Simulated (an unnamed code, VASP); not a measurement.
# One calculation of ZrS2, two programs

```
Zr S
1.0
     3.62822   -0.08472    0.00000
    -1.88748    3.18449    0.00000
     0.00000    0.00000    6.10214
Zr S
1 2
Direct
  0.00000 0.00000 0.00000
  0.33333 0.66667 0.24681
  0.66667 0.33333 0.75319
```

Change from the starting cell: engineering shear strain xy -0.0467, normal strain along z +0.0367.

Alike in both runs: task single point; functional PBEsol; k mesh 9 × 9 × 6; occupations gaussian, width 0.05 eV; no spin polarisation.

|  | VASP | unnamed code |
| --- | --- | --- |
| version | VASP 6.6.1 | unnamed code |
| potentials or method | VASP PAW PBE potentials, release 64 (Zr_sv, S) | scalar-relativistic, plane waves, PAW |
| plane-wave cutoff (eV) | 500 | 420 |
| valence electrons in the cell | 24 | 24 |

The unnamed code gave:

* gap on the k mesh at the Fermi level (eV): 0.56
* least direct gap on the mesh (eV): 1.29
* pressure (GPa): -2.8
* traceless stress, the component that is largest in VASP (GPa): 2.68
* rms of the force components (eV/Å): 0.269

**Question.** Which values does VASP return?

**Answer.** gap on the k mesh at the Fermi level (eV): 0.56; least direct gap on the mesh (eV): 1.30; pressure (GPa): -2.8; traceless stress, the component that is largest in VASP (GPa): 2.69; rms of the force components (eV/Å): 0.263.

VASP's potentials were made for PBE, not for PBEsol, and the unnamed code warns of the same on its side. Atom by atom the forces differ by 0.006 eV/Å (rms over components).

Time and hardware:

- unnamed code: 30 s of wall time on 1 thread of an Arm Neoverse N1, started by `dft run input.yaml --threads 1 --pin off --max-ram 2048MiB --backend cpu --events-out ev --progress --plain --runs-dir out`.

Each run was timed once on a host shared with other jobs, which can slow it. A run may also have computed things that aren't shown. The unnamed code was a development build. These times show the scale of the cost.
